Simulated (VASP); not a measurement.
Input of a VASP 6.6.1 run:

INCAR

```
ALGO = Normal
EDIFF = 1E-6
ENCUT = 500
GGA = PE
GGA_COMPAT = F
ISIF = 2
ISMEAR = 0
LASPH = T
LCHARG = F
LREAL = F
LWAVE = F
NBANDS = 41
NELM = 120
PREC = Accurate
SIGMA = 0.1
```

File KPOINTS:

```
k-points
0
Gamma
  6 6 1
```

POSCAR

```
Ga2TeS5
1.0
    3.7205159518      0.0000000000      0.0000000000
   -1.8602579759      3.2220613295      0.0000000000
    0.0000000000      0.0000000000     15.9100813183
Ga Te S
2 1 5
Direct
    0.3333333333      0.6666666667      0.3068728689
    0.6666666667      0.3333333333      0.0720037119
    0.3333333333      0.6666666667      0.6888755713
    0.6666666667      0.3333333333      0.3704402734
    0.3333333333      0.6666666667      0.1669442284
    0.0000000000      0.0000000000      0.0016652440
    0.0000000000      0.0000000000      0.5882970040
    0.6666666667      0.3333333333      0.7889010981
```

Potentials or basis: VASP PAW PBE potentials, release 64 (Ga_d, Te, S).

Launch:

```bash
$ cat potpaw_PBE.64/Ga_d/POTCAR potpaw_PBE.64/Te/POTCAR potpaw_PBE.64/S/POTCAR > POTCAR
$ mpirun -np 1 vasp_std > vasp.out
```

(1) Estimate the band gap on the k mesh.

(2) Estimate the pressure.

(3) Estimate the largest force.

Answers

(1) 0.90 eV (least direct gap 1.45 eV).

(2) -0.1 GPa.

(3) 0.065 eV/Å.

Caveat: spin-orbit coupling is left out, which moves the levels of the heavy elements; this functional lacks dispersion, which binds layers or chains, so the pressure and a relaxed spacing across them are unreliable.

Cost: the PBE single point behind this (8 atoms in its input) needed 88 s of wall time on one MPI rank of Intel Xeon 8481C. The host was shared with other jobs, which can slow a run.
